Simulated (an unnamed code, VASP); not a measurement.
## Ir: VASP beside the unnamed code

File INCAR:

```
PREC = Accurate
ENCUT = 560
EDIFF = 1E-6
ISMEAR = 0
SIGMA = 0.15
LREAL = F
LASPH = T
NELM = 120
ALGO = Normal
ISIF = 2
LWAVE = F
LCHARG = T
GGA = CA
LELF = T
LVHAR = T
NBANDS = 14
GGA_COMPAT = F
```

The input KPOINTS:

```
Automatic mesh
0
Gamma
  22 22 22
```

Contents of POSCAR:

```
Ir
1.0
    0.0000000000      1.8569739365      2.0060889436
    1.8569739365      0.0000000000      2.0060889436
    1.8569739365      1.8569739365      0.0000000000
Ir
1
Direct
    0.0000000000      0.0000000000      0.0000000000
```

Input for the unnamed code:

```yaml
crystal:
  lattice:
    - [0.0, 1.8569739365, 2.0060889436]
    - [1.8569739365, 0.0, 2.0060889436]
    - [1.8569739365, 1.8569739365, 0.0]
  atoms:
    - { symbol: Ir, position: [0.0, 0.0, 0.0] }
basis:
  ecutwfc: 420
kpoints:
  mp_grid: { grid: [22, 22, 22] }
hamiltonian:
  xc: lda
scf:
  occupations: { method: gaussian, width: 0.15 }
output:
  forces: true
  stress: true
  eigenvalues: true
```

Alike in both runs: task single point; functional LDA; k mesh 22 × 22 × 22; occupations gaussian, width 0.15 eV; no spin polarisation.

```csv
,VASP,unnamed code
version,VASP 6.6.1,unnamed code
potentials or method,"VASP PAW LDA potentials, release 64 (Ir_sv_GW)","scalar-relativistic, plane waves, PAW"
plane-wave cutoff (eV),560,420
valence electrons in the cell,17,17
```

The unnamed code gave:

| Property | Result |
| --- | --- |
| gap on the k mesh at the Fermi level (eV) | none |
| pressure (GPa) | 1.7 |
| traceless stress, the component that is largest in VASP (GPa) | -20.79 |

Task: Which values does VASP return?

Result: gap on the k mesh at the Fermi level (eV): none; pressure (GPa): 1.4; traceless stress, the component that is largest in VASP (GPa): -20.76.

LDA's correlation is that of Perdew and Zunger in VASP and of Perdew and Wang (1992) in the unnamed code. A gap of «none» marks a metal or a gap that the smearing closes.

Neither program's run includes spin-orbit coupling.

Run times:

- unnamed code: 7.1 s of wall time on 1 thread of an AMD EPYC 7R43 (Zen 3), started by `dft run input.yaml --threads 1 --pin off --max-ram 2048MiB --backend cpu --events-out ev --progress --plain --runs-dir out`.

Each time is that of a single run on a shared host, so it is rough. A time includes anything else that the run computed. The unnamed code was a development build.
